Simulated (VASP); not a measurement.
# Mg24H49 (a cell with a defect) in VASP: electric field gradients with PBE

Aim: the electric field gradients of Mg24H49 (a cell with a defect) with PBE.

Program: VASP 6.6.1. These are calculated values, not measurements. Logs are shortened: lines on timing, memory, paths and dates and some standing lists are left out, and cuts for length are marked.

**1. The cell of the first run**

The cell holds a defect, 73 atoms: a = 9.124 Å, b = 9.124 Å, c = 9.062 Å, α = 90.00°, β = 90.00°, γ = 90.00°.

**2. Electric field gradients, PBE, collinear spin**

File INCAR:

```
SYSTEM = Mg24H49
  PREC = Accurate
  ENCUT = 520
  EDIFF = 1E-8
  ISMEAR = 0
  SIGMA = 0.01
  LREAL = Auto
  LASPH = .TRUE.
  NELM = 150
  ALGO = Normal
  ISIF = 2
  LWAVE = .FALSE.
  LCHARG = .FALSE.
  ISPIN = 2
  MAGMOM = 1 0 0 0 0 0 0 0 0 0 0 0 0 0 0 0 0 0 0 0 0 0 0 0 0 0 0 0 0 0 0 0 0 0 0 0 0 0 0 0 0 0 0 0 0 0 0 0 0 0 0 0 0 0 0 0 0 0 0 0 0 0 0 0 0 0 0 0 0 0 0 0 0
  LORBIT = 11
  NUPDOWN = 1.0
  GGA = PE
  LEFG = .TRUE.
  NBANDS = 94
  KPAR = 2
```

File KPOINTS:

```
Automatic mesh
0
Gamma
  2 2 2
  0.5 0.5 0.5
```

File POSCAR:

```
Mg24H49
1.0
    9.1236000000      0.0000000000      0.0000000000
    0.0000000000      9.1236000000      0.0000000000
    0.0000000000      0.0000000000      9.0615000000
H Mg
49 24
Direct
    0.2500000000      0.0000000000      0.1666666700
    0.0974500000      0.9025500000      0.1666666700
    0.4025500000      0.0974500000      0.1666666700
    0.1525500000      0.1525500000      0.0000000000
    0.1525500000      0.1525500000      0.3333333300
    0.3474500000      0.8474500000      0.0000000000
    0.3474500000      0.8474500000      0.3333333300
    0.5974500000      0.9025500000      0.1666666700
    0.9025500000      0.0974500000      0.1666666700
    0.0974500000      0.9025500000      0.5000000000
    0.0974500000      0.9025500000      0.8333333300
    0.4025500000      0.0974500000      0.5000000000
    0.4025500000      0.0974500000      0.8333333300
    0.1525500000      0.6525500000      0.0000000000
    0.1525500000      0.6525500000      0.3333333300
    0.3474500000      0.3474500000      0.0000000000
    0.3474500000      0.3474500000      0.3333333300
    0.0974500000      0.4025500000      0.1666666700
    0.4025500000      0.5974500000      0.1666666700
    0.6525500000      0.1525500000      0.0000000000
    0.6525500000      0.1525500000      0.3333333300
    0.8474500000      0.8474500000      0.0000000000
    0.8474500000      0.8474500000      0.3333333300
    0.5974500000      0.9025500000      0.5000000000
    0.5974500000      0.9025500000      0.8333333300
    0.9025500000      0.0974500000      0.5000000000
    0.9025500000      0.0974500000      0.8333333300
    0.1525500000      0.1525500000      0.6666666700
    0.3474500000      0.8474500000      0.6666666700
    0.5974500000      0.4025500000      0.1666666700
    0.9025500000      0.5974500000      0.1666666700
    0.0974500000      0.4025500000      0.5000000000
    0.0974500000      0.4025500000      0.8333333300
    0.4025500000      0.5974500000      0.5000000000
    0.4025500000      0.5974500000      0.8333333300
    0.6525500000      0.6525500000      0.0000000000
    0.6525500000      0.6525500000      0.3333333300
    0.8474500000      0.3474500000      0.0000000000
    0.8474500000      0.3474500000      0.3333333300
    0.1525500000      0.6525500000      0.6666666700
    0.3474500000      0.3474500000      0.6666666700
    0.5974500000      0.4025500000      0.5000000000
    0.5974500000      0.4025500000      0.8333333300
    0.9025500000      0.5974500000      0.5000000000
    0.9025500000      0.5974500000      0.8333333300
    0.6525500000      0.1525500000      0.6666666700
    0.8474500000      0.8474500000      0.6666666700
    0.6525500000      0.6525500000      0.6666666700
    0.8474500000      0.3474500000      0.6666666700
    0.2500000000      0.2500000000      0.1666666700
    0.2500000000      0.7500000000      0.1666666700
    0.0000000000      0.0000000000      0.0000000000
    0.0000000000      0.0000000000      0.3333333300
    0.5000000000      0.0000000000      0.0000000000
    0.5000000000      0.0000000000      0.3333333300
    0.2500000000      0.2500000000      0.5000000000
    0.2500000000      0.2500000000      0.8333333300
    0.2500000000      0.7500000000      0.5000000000
    0.2500000000      0.7500000000      0.8333333300
    0.0000000000      0.0000000000      0.6666666700
    0.5000000000      0.0000000000      0.6666666700
    0.7500000000      0.2500000000      0.1666666700
    0.7500000000      0.7500000000      0.1666666700
    0.0000000000      0.5000000000      0.0000000000
    0.0000000000      0.5000000000      0.3333333300
    0.5000000000      0.5000000000      0.0000000000
    0.5000000000      0.5000000000      0.3333333300
    0.7500000000      0.2500000000      0.5000000000
    0.7500000000      0.2500000000      0.8333333300
    0.7500000000      0.7500000000      0.5000000000
    0.7500000000      0.7500000000      0.8333333300
    0.0000000000      0.5000000000      0.6666666700
    0.5000000000      0.5000000000      0.6666666700
```

Potentials or basis: VASP PAW PBE potentials, release 64 (H, Mg).

Command:

```sh
$ cat potpaw_PBE.64/H/POTCAR potpaw_PBE.64/Mg/POTCAR > POTCAR
$ mpirun -np 4 vasp_std > vasp.out
```

OUTCAR:

```text
SYSTEM = Mg24H49
   PREC = Accurate
   ENCUT = 520
   EDIFF = 1E-8
   ISMEAR = 0
   LREAL = Auto
   LASPH = .TRUE.
   NELM = 150
   ISIF = 2
   ISPIN = 2
   LORBIT = 11
   NUPDOWN = 1.0
   GGA = PE

 ion  position               nearest neighbor table
   1  0.250  0.000  0.167-
   2  0.097  0.903  0.167-  53 1.97  52 1.97  51 1.97
   3  0.403  0.097  0.167-  55 1.97  54 1.97  50 1.97
   4  0.153  0.153  0.000-  50 1.97  57 1.97  52 1.97
   5  0.153  0.153  0.333-  50 1.97  56 1.97  53 1.97
   6  0.347  0.847  0.000-  51 1.97  59 1.97  54 1.97
   7  0.347  0.847  0.333-  51 1.97  58 1.97  55 1.97
[... 76 lines left out ...]
  67  0.500  0.500  0.333-  19 1.97  30 1.97  34 1.97  42 1.97  37 1.97  17 1.97  66 3.02  73 3.02
                            62 3.56  63 3.56  50 3.56  51 3.56  56 3.56  68 3.56  70 3.56  58 3.56
  68  0.750  0.250  0.500-  21 1.97  39 1.97  46 1.97  49 1.97  26 1.97  42 1.97  62 3.02  69 3.02
                            60 3.56  61 3.56  53 3.56  65 3.56  67 3.56  55 3.56  72 3.56  73 3.56
  69  0.750  0.250  0.833-  46 1.97  49 1.97  20 1.97  38 1.97  27 1.97  43 1.97  68 3.02  62 3.02
                            60 3.56  61 3.56  72 3.56  73 3.56  66 3.56  54 3.56  52 3.56  64 3.56
  70  0.750  0.750  0.500-  23 1.97  37 1.97  47 1.97  48 1.97  24 1.97  44 1.97  63 3.02  71 3.02
                            60 3.56  61 3.56  53 3.56  65 3.56  67 3.56  55 3.56  72 3.56  73 3.56
  71  0.750  0.750  0.833-  47 1.97  48 1.97  22 1.97  36 1.97  25 1.97  45 1.97  70 3.02  63 3.02
                            60 3.56  61 3.56  72 3.56  73 3.56  66 3.56  54 3.56  52 3.56  64 3.56
  72  0.000  0.500  0.667-  33 1.97  45 1.97  44 1.97  32 1.97  40 1.97  49 1.97  64 3.02  65 3.02
                            57 3.56  59 3.56  69 3.56  71 3.56  68 3.56  58 3.56  70 3.56  56 3.56
  73  0.500  0.500  0.667-  35 1.97  43 1.97  42 1.97  34 1.97  41 1.97  48 1.97  66 3.02  67 3.02
                            57 3.56  59 3.56  69 3.56  71 3.56  68 3.56  58 3.56  70 3.56  56 3.56

  LATTYP: Found a simple tetragonal cell.
 ALAT       =     9.1236000000
 C/A-ratio  =     0.9931934763

  Lattice vectors:

 A1 = (   9.1236000000,   0.0000000000,   0.0000000000)
 A2 = (   0.0000000000,   9.1236000000,   0.0000000000)
 A3 = (   0.0000000000,   0.0000000000,   9.0615000000)

Analysis of symmetry for initial positions (statically):
=====================================================================
 Subroutine PRICEL returns:
 Original cell was already a primitive cell.

 Routine SETGRP: Setting up the symmetry group for a
 simple tetragonal supercell.

 Subroutine GETGRP returns: Found  4 space group operations
 (whereof  1 operations were pure point group operations)
 out of a pool of 16 trial point group operations.

The static configuration has the point symmetry C_1 .
 The point group associated with its full space group is C_2h.

Analysis of symmetry for dynamics (positions and initial velocities):
=====================================================================
 Subroutine PRICEL returns:
 Original cell was already a primitive cell.

 Routine SETGRP: Setting up the symmetry group for a
 simple tetragonal supercell.

 Subroutine GETGRP returns: Found  4 space group operations
 (whereof  1 operations were pure point group operations)
 out of a pool of 16 trial point group operations.

The dynamic configuration has the point symmetry C_1 .
 The point group associated with its full space group is C_2h.

Analysis of structural, dynamic, and magnetic symmetry:
=====================================================================
 Subroutine PRICEL returns:
 Original cell was already a primitive cell.
[... 418 lines left out ...]
      2      -6.0883      1.00000
      3      -5.9057      1.00000
      4      -5.8929      1.00000
      5      -5.2837      1.00000
      6      -5.1586      1.00000
[... 115 lines left out ...]
     59       4.5579      0.00000
     60       4.6219      0.00000
 [bands above 60 left out]

------------------------ aborting loop because EDIFF is reached ----------------------------------------

  FORCE on cell =-STRESS in cart. coord.  units (eV):
  Direction    XX          YY          ZZ          XY          YZ          ZX
  --------------------------------------------------------------------------------------
  -------------------------------------------------------------------------------------
  Total       -5.2334616     -5.6411797     -4.5778282     -0.0513351      0.0000000      0.0000000
  in kB      -11.1164740    -11.9825141     -9.7238333     -0.1090417      0.0000000      0.0000000
  external PRESSURE =     -10.9409405 kB  Pullay stress =       0.0000000 kB

 VOLUME and BASIS-vectors are now :
 -----------------------------------------------------------------------------
  energy-cutoff  :      520.00
  volume of cell :      754.28
      direct lattice vectors                 reciprocal lattice vectors
     9.123600000  0.000000000  0.000000000     0.109605857  0.000000000  0.000000000
     0.000000000  9.123600000  0.000000000     0.000000000  0.109605857  0.000000000
     0.000000000  0.000000000  9.061500000     0.000000000  0.000000000  0.110357005

 POSITION                                       TOTAL-FORCE (eV/Angst)
 -----------------------------------------------------------------------------------
      2.28090      0.00000      1.51025        -0.000000      0.000000      0.000000
      0.88909      8.23451      1.51025        -0.239935     -0.148071      0.000000
      3.67271      0.88909      1.51025         0.239935      0.148071      0.000000
      1.39181      1.39181      0.00000        -0.048729      0.033629     -0.085651
      1.39181      1.39181      3.02050        -0.048729      0.033629      0.085651
      3.16999      7.73179      0.00000         0.048729     -0.033629     -0.085651
[... 65 lines left out ...]
      0.00000      4.56180      6.04100        -0.000701     -0.000769      0.000000
      4.56180      4.56180      6.04100         0.000701      0.000769      0.000000
 -----------------------------------------------------------------------------------
    total drift:                               -0.000000     -0.000000     -0.000032

  FREE ENERGIE OF THE ION-ELECTRON SYSTEM (eV)
  ---------------------------------------------------
  free  energy   TOTEN  =      -212.6921371061 eV

  energy  without entropy=     -212.6921371061  energy(sigma->0) =     -212.69213711

 Electric field gradients (V/A^2)
---------------------------------------------------------------------
 ion       V_xx      V_yy      V_zz      V_xy      V_xz      V_yz
---------------------------------------------------------------------
   1      -1.430     2.087    -0.658    -0.999    -0.000     0.000
   2      -1.211    -0.340     1.550    -5.040     0.000    -0.000
   3      -1.211    -0.340     1.550    -5.040    -0.000     0.000
   4      -0.499    -0.524     1.023     4.545    -0.066     0.091
   5      -0.499    -0.524     1.023     4.545     0.066    -0.091
   6      -0.499    -0.524     1.023     4.545     0.066    -0.091
[... 65 lines left out ...]
  72       3.172     3.178    -6.350    -1.290    -0.000    -0.000
  73       3.172     3.178    -6.350    -1.290     0.000     0.000
---------------------------------------------------------------------

 Electric field gradients after diagonalization (V/A^2)
 (convention: |V_zz| > |V_xx| > |V_yy|)
----------------------------------------------------------------------
 ion       V_xx      V_yy      V_zz     asymmetry (V_yy - V_xx)/ V_zz
----------------------------------------------------------------------
   1      -1.693    -0.658     2.351       0.441
   2       4.284     1.550    -5.834       0.468
   3       4.284     1.550    -5.834       0.468
   4       4.034     1.025    -5.059       0.595
   5       4.034     1.025    -5.059       0.595
   6       4.034     1.025    -5.059       0.595
[... 65 lines left out ...]
  72       4.465     1.885    -6.350       0.406
  73       4.465     1.885    -6.350       0.406
----------------------------------------------------------------------

           NMR quadrupolar parameters

 Cq : quadrupolar parameter    Cq=e*Q*V_zz/h
 eta: asymmetry parameters     (V_yy - V_xx)/ V_zz
 Q  : nuclear electric quadrupole moment in mb (millibarn)
----------------------------------------------------------------------
 ion       Cq(MHz)       eta       Q (mb)
----------------------------------------------------------------------
   1       0.006       0.441       1.000
   2      -0.014       0.468       1.000
   3      -0.014       0.468       1.000
   4      -0.012       0.595       1.000
   5      -0.012       0.595       1.000
   6      -0.012       0.595       1.000
[... 65 lines left out ...]
  72      -0.015       0.406       1.000
  73      -0.015       0.406       1.000
----------------------------------------------------------------------

 total charge

# of ion       s       p       d       tot
------------------------------------------
    1        0.440   0.008   0.000   0.448
    2        0.553   0.005   0.000   0.558
    3        0.553   0.005   0.000   0.558
    4        0.565   0.002   0.000   0.567
    5        0.565   0.002   0.000   0.567
    6        0.565   0.002   0.000   0.567
[... 65 lines left out ...]
   72        0.149   0.145   0.038   0.331
   73        0.149   0.145   0.038   0.331
--------------------------------------------------
tot         31.169   3.586   0.909  35.665

 magnetization (x)

# of ion       s       p       d       tot
------------------------------------------
    1        0.257   0.001   0.000   0.258
    2        0.034   0.002   0.000   0.036
    3        0.034   0.002   0.000   0.036
    4        0.005   0.000   0.000   0.005
    5        0.005   0.000   0.000   0.005
    6        0.005   0.000   0.000   0.005
[... 65 lines left out ...]
   72        0.000   0.000   0.000   0.000
   73        0.000   0.000   0.000   0.000
--------------------------------------------------
tot          0.383   0.022   0.012   0.417
```

Wall time 3.6 min (4 MPI ranks of AMD EPYC 7R43 (Zen 3), shared host); peak memory 0.6 GiB.

What came out:

```yaml
Free_energy: -212.6921 eV
Pressure: -1.1 GPa
Largest_force: 0.282 eV/Å
Net_moment: 1.00 μB per cell
Site_moments: H +0.26, +0.04, +0.01, +0.00, -0.00 (each value once); Mg +0.00, +0.01 (each value once) μB
Largest_electric_field_gradient_by_atom: H +2.4, -5.8, -5.1, -5.0 (each value once); Mg -6.2, -6.5, -6.3, -6.4 (each value once) V/Å²
Valence_electrons_inside_the_program's_atomic_spheres: H 0.45, 0.56, 0.57 (each value once); Mg 0.33
```

Forces on the atoms (eV/Å):
```
H    0.000  0.000  0.000
H   -0.240 -0.148  0.000
H    0.240  0.148  0.000
H   -0.049  0.034 -0.086
H   -0.049  0.034  0.086
H    0.049 -0.034 -0.086
H    0.049 -0.034  0.086
H   -0.027  0.000  0.000
H    0.027  0.000  0.000
H    0.016 -0.017 -0.013
H    0.016 -0.017  0.013
H   -0.016  0.017 -0.013
H   -0.016  0.017  0.013
H   -0.018 -0.008  0.012
H   -0.018 -0.008 -0.012
H    0.018  0.008  0.012
H    0.018  0.008 -0.012
H    0.021 -0.018  0.000
H   -0.021  0.018  0.000
H   -0.010 -0.016 -0.014
H   -0.010 -0.016  0.014
H    0.010  0.016 -0.014
H    0.010  0.016  0.014
H    0.011 -0.010 -0.003
H    0.011 -0.010  0.003
H   -0.011  0.010 -0.003
H   -0.011  0.010  0.003
H   -0.012 -0.021  0.000
H    0.012  0.021  0.000
H    0.012 -0.011  0.000
H   -0.012  0.011  0.000
H    0.020 -0.011 -0.002
H    0.020 -0.011  0.002
H   -0.020  0.011 -0.002
H   -0.020  0.011  0.002
H   -0.019 -0.014  0.004
H   -0.019 -0.014 -0.004
H    0.019  0.014  0.004
H    0.019  0.014 -0.004
H   -0.016 -0.014  0.000
H    0.016  0.014  0.000
H    0.014 -0.014 -0.001
H    0.014 -0.014  0.001
H   -0.014  0.014 -0.001
H   -0.014  0.014  0.001
H   -0.016 -0.013  0.000
H    0.016  0.013  0.000
H   -0.017 -0.016  0.000
H    0.017  0.016  0.000
Mg  -0.080  0.009  0.000
Mg   0.080 -0.009  0.000
Mg  -0.046  0.028 -0.069
Mg  -0.046  0.028  0.069
Mg   0.046 -0.028 -0.069
Mg   0.046 -0.028  0.069
Mg  -0.017  0.004  0.009
Mg  -0.017  0.004 -0.009
Mg   0.017 -0.004  0.009
Mg   0.017 -0.004 -0.009
Mg  -0.009  0.006  0.000
Mg   0.009 -0.006  0.000
Mg  -0.042  0.009  0.000
Mg   0.042 -0.009  0.000
Mg  -0.007 -0.005  0.000
Mg  -0.007 -0.005  0.000
Mg   0.007  0.005  0.000
Mg   0.007  0.005  0.000
Mg  -0.001 -0.006  0.000
Mg  -0.001 -0.006  0.000
Mg   0.001  0.006  0.000
Mg   0.001  0.006  0.000
Mg  -0.001 -0.001  0.000
Mg   0.001  0.001  0.000
```

Stress tensor (GPa, compression positive):
```
-1.11 -0.01  0.00
-0.01 -1.20  0.00
 0.00  0.00 -0.97
```

Electric field gradients, principal values (V/Å²):
| atom | least | middle | greatest (by size) |
| --- | --- | --- | --- |
| 1 H | -0.658 | -1.693 | 2.351 |
| 2 H | 1.550 | 4.284 | -5.834 |
| 3 H | 1.550 | 4.284 | -5.834 |
| 4 H | 1.025 | 4.034 | -5.059 |
| 5 H | 1.025 | 4.034 | -5.059 |
| 6 H | 1.025 | 4.034 | -5.059 |
| 7 H | 1.025 | 4.034 | -5.059 |
| 8 H | 1.124 | 3.909 | -5.033 |
| 9 H | 1.124 | 3.909 | -5.033 |
| 10 H | 1.087 | 3.962 | -5.049 |
| 11 H | 1.087 | 3.962 | -5.049 |
| 12 H | 1.087 | 3.962 | -5.049 |
| 13 H | 1.087 | 3.962 | -5.049 |
| 14 H | 1.103 | 3.949 | -5.051 |
| 15 H | 1.103 | 3.949 | -5.051 |
| 16 H | 1.103 | 3.949 | -5.051 |
| 17 H | 1.103 | 3.949 | -5.051 |
| 18 H | 1.095 | 3.953 | -5.048 |
| 19 H | 1.095 | 3.953 | -5.048 |
| 20 H | 1.082 | 3.956 | -5.038 |
| 21 H | 1.082 | 3.956 | -5.038 |
| 22 H | 1.082 | 3.956 | -5.038 |
| 23 H | 1.082 | 3.956 | -5.038 |
| 24 H | 1.099 | 3.962 | -5.061 |
| 25 H | 1.099 | 3.962 | -5.061 |
| 26 H | 1.099 | 3.962 | -5.061 |
| 27 H | 1.099 | 3.962 | -5.061 |
| 28 H | 1.084 | 3.961 | -5.045 |
| 29 H | 1.084 | 3.961 | -5.045 |
| 30 H | 1.097 | 3.960 | -5.056 |
| 31 H | 1.097 | 3.960 | -5.056 |
| 32 H | 1.096 | 3.958 | -5.055 |
| 33 H | 1.096 | 3.958 | -5.055 |
| 34 H | 1.096 | 3.958 | -5.055 |
| 35 H | 1.096 | 3.958 | -5.055 |
| 36 H | 1.093 | 3.952 | -5.045 |
| 37 H | 1.093 | 3.952 | -5.044 |
| 38 H | 1.093 | 3.952 | -5.045 |
| 39 H | 1.093 | 3.952 | -5.044 |
| 40 H | 1.091 | 3.955 | -5.046 |
| 41 H | 1.091 | 3.955 | -5.046 |
| 42 H | 1.091 | 3.956 | -5.047 |
| 43 H | 1.091 | 3.956 | -5.047 |
| 44 H | 1.091 | 3.956 | -5.047 |
| 45 H | 1.091 | 3.956 | -5.047 |
| 46 H | 1.085 | 3.957 | -5.042 |
| 47 H | 1.085 | 3.957 | -5.042 |
| 48 H | 1.093 | 3.954 | -5.046 |
| 49 H | 1.093 | 3.954 | -5.046 |
| 50 Mg | 2.583 | 3.636 | -6.219 |
| 51 Mg | 2.583 | 3.636 | -6.219 |
| 52 Mg | 1.385 | 5.133 | -6.518 |
| 53 Mg | 1.385 | 5.133 | -6.518 |
| 54 Mg | 1.385 | 5.133 | -6.518 |
| 55 Mg | 1.385 | 5.133 | -6.518 |
| 56 Mg | 2.065 | 4.238 | -6.303 |
| 57 Mg | 2.065 | 4.238 | -6.303 |
| 58 Mg | 2.065 | 4.238 | -6.303 |
| 59 Mg | 2.065 | 4.238 | -6.303 |
| 60 Mg | 1.832 | 4.522 | -6.353 |
| 61 Mg | 1.832 | 4.522 | -6.353 |
| 62 Mg | 1.974 | 4.466 | -6.441 |
| 63 Mg | 1.974 | 4.466 | -6.441 |
| 64 Mg | 1.906 | 4.453 | -6.359 |
| 65 Mg | 1.906 | 4.453 | -6.359 |
| 66 Mg | 1.906 | 4.453 | -6.359 |
| 67 Mg | 1.906 | 4.453 | -6.359 |
| 68 Mg | 1.960 | 4.435 | -6.395 |
| 69 Mg | 1.960 | 4.435 | -6.395 |
| 70 Mg | 1.960 | 4.435 | -6.395 |
| 71 Mg | 1.960 | 4.435 | -6.395 |
| 72 Mg | 1.885 | 4.465 | -6.350 |
| 73 Mg | 1.885 | 4.465 | -6.350 |

Caveat: without QUAD_EFG the Cq values of the log hold for a quadrupole moment of 1 mb, not for the nuclei; the total moment is fixed, so each spin has its own Fermi level and the state may be an excited one.
